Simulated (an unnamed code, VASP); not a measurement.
**Two plane-wave programs on Be**

```
CELL_PARAMETERS angstrom
2.57941 1.48923 4.39894
-2.57941 1.48923 4.39894
0.00000 -2.97845 4.39894
ATOMIC_POSITIONS crystal
Be 0.01019 0.65361 0.01019
Be 0.01019 0.01019 0.65361
Be 0.65361 0.01019 0.01019
Be 0.98981 0.34639 0.98981
Be 0.34639 0.98981 0.98981
Be 0.98981 0.98981 0.34639
Be 0.22118 0.63060 0.22118
Be 0.22118 0.22118 0.63060
Be 0.63060 0.22118 0.22118
Be 0.77882 0.36940 0.77882
Be 0.36940 0.77882 0.77882
Be 0.77882 0.77882 0.36940
```

Alike in both runs: task relaxation of cell and atoms; functional PBE; k mesh 6 × 6 × 6; occupations gaussian, width 0.1 eV; no spin polarisation.

|  | VASP | unnamed code |
| --- | --- | --- |
| version | VASP 6.6.1 | unnamed code |
| potentials or method | VASP PAW PBE potentials, release 64 (Be), cutoff 600 eV | scalar-relativistic, plane waves, PAW |
| valence electrons in the cell | 24 | 24 |

VASP gave:

| Item | Value |
| --- | --- |
| gap on the k mesh at the Fermi level, each at its own relaxed structure (eV) | none |
| relaxed volume (Å³/atom) | 11.16 |
| relaxed length of the cell vector where the two differ most in proportion (Å) | 6.410 |

Task: Which values does the unnamed code return?

Result: gap on the k mesh at the Fermi level, each at its own relaxed structure (eV): none; relaxed volume (Å³/atom): 11.11; relaxed length of the cell vector where the two differ most in proportion (Å): 6.386.

A gap of «none» marks a metal or a gap that the smearing closes.

Noted on VASP's run: the volume moved by over 15 %.
